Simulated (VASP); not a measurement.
## Ru: single point with PBE

Ru:

```
Ru
1.0
     2.93006    0.00000    0.00000
    -1.46503    2.53750    0.00000
     0.00000    0.00000    3.70284
Ru
2
Cartesian
  0.0000 1.6917 0.9257
  1.4650 0.8458 2.7771
```

This cell differs from its parent crystal: ratio of the length along z to the lengths across it x 0.8, volume and fractional coordinates fixed.

```yaml
Program: VASP 6.6.1
Task: single point
Functional: PBE
Potentials_or_basis: VASP PAW PBE potentials, release 64 (Ru_pv)
Cutoff: 520 eV
k_mesh: 30 × 30 × 16
Occupations: gaussian, width 0.15 eV
Spin: no spin polarisation
Dipole_correction: no
Further_INCAR_settings: ALGO = Fast; EDIFF = 1e-07; NBANDS = 21
```

```
Pressure               : 17.3 GPa
Band gap on the k mesh : zero (bands 14 and 15 overlap by 2.37 eV)
```

Stress tensor (GPa, compression positive):
```
-4.47  0.00  0.00
 0.00 -4.47  0.00
 0.00  0.00 60.76
```

Levels at points of the mesh, in eV from the Fermi level:
```
           k point  band 11  band 12  band 13  band 14  band 15  band 16  band 17  band 18
(0.00, 0.00, 0.00)    -2.98    -2.98    -1.76    -1.76    -0.55     1.11     1.11     4.19
(0.50, 0.00, 0.00)    -2.60    -0.90    -0.33    -0.09     1.04     2.65     2.98     4.87
(0.00, 0.00, 0.50)    -3.92    -3.92    -1.41    -1.41     1.06     1.06     1.06     1.06
(0.50, 0.00, 0.50)    -2.03    -2.03     0.07     0.07     0.77     0.77     2.78     2.78
```

Run time: 11 min on 1 thread of Intel Xeon 8259CL, on a shared host, peak memory 0.46 GiB.

Caveat: the stress differs along the axes, from -4 to 61 GPa.
